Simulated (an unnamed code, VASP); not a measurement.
# Two plane-wave programs on SnO

```
Sn O
1.0
     3.75700    0.00001    0.00000
    -0.00001    3.75700    0.00000
     0.00000    0.00000   30.63443
Sn O
2 2
Direct
  0.99985 0.99985 0.46142
  0.49985 0.49985 0.53858
  0.99985 0.49985 0.50000
  0.49985 0.99985 0.50000
```

Alike in both runs: task single point; functional PBE; dispersion D3(BJ); k mesh 6 × 6 × 1; occupations gaussian, width 0.02 eV; no spin polarisation.

|  | VASP | unnamed code |
| --- | --- | --- |
| version | VASP 6.6.1 | unnamed code |
| potentials or method | VASP PAW PBE potentials, release 64 (Sn_d, O) | scalar-relativistic, plane waves, PAW |
| plane-wave cutoff (eV) | 520 | 420 |
| valence electrons in the cell | 40 | 40 |

The unnamed code gave:

* gap on the k mesh at the Fermi level (eV): 3.16
* least direct gap on the mesh (eV): 3.32
* rms of the force components (eV/Å): 0.160

**Question.** Estimate VASP's values.

**Answer.** gap on the k mesh at the Fermi level (eV): 3.15; least direct gap on the mesh (eV): 3.30; rms of the force components (eV/Å): 0.199.

The unnamed code's warnings: structure snapped to symmetry.

How long it took:

- unnamed code: 7.6 s of wall time on 1 thread of an AMD EPYC 7R43 (Zen 3), started by `dft run input.yaml --threads 1 --pin off --max-ram 3072MiB --backend cpu --events-out ev --progress --plain --runs-dir out`.

Each run was timed once on a host shared with other jobs, which can slow it. A run may also have computed things that aren't shown. The unnamed code was a development build. These times show the scale of the cost.
